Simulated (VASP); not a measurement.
A run of VASP 6.6.1:

Contents of INCAR:

```
PREC     = Accurate       # precision mode
ENCUT    = 600            # plane-wave cutoff, eV
EDIFF    = 1E-6           # SCF threshold, eV
ISMEAR   = -1             # smearing method
SIGMA    = 0.15           # smearing width, eV
LREAL    = False          # projectors in reciprocal space
LASPH    = True           # aspherical terms in the spheres
NELM     = 120            # most SCF steps
ALGO     = Normal         # electronic algorithm
ISIF     = 2              # what is computed and relaxed
LWAVE    = False          # write WAVECAR
LCHARG   = False          # write CHGCAR
GGA      = CA             # functional
NBANDS   = 11             # bands
GGA_COMPAT= False
```

KPOINTS

```
Automatic mesh
0
Gamma
  13 13 4
```

The input POSCAR:

```
C
1.0
    2.4561700000      0.0000000000      0.0000000000
   -1.2280850000      2.1271060000      0.0000000000
    0.0000000000      0.0000000000      8.5238030000
C
2
Direct
    0.3333333333      0.6666666667      0.0000000000
    0.6666666667      0.3333333333      0.0000000000
```

Potentials or basis: VASP PAW LDA potentials, release 64 (C).

The run is started by

```console
$ cat potpaw_LDA.64/C/POTCAR > POTCAR
$ mpirun -np 1 vasp_std > vasp.out
```

Hardware: 1 thread of Intel Xeon 8481C, with other jobs on the host.

Q: Estimate the wall time of this run.

A: Wall time 36 s on 1 thread of Intel Xeon 8481C, on a shared host, peak memory 0.16 GiB. Counts: scf iterations 15, k points 63.
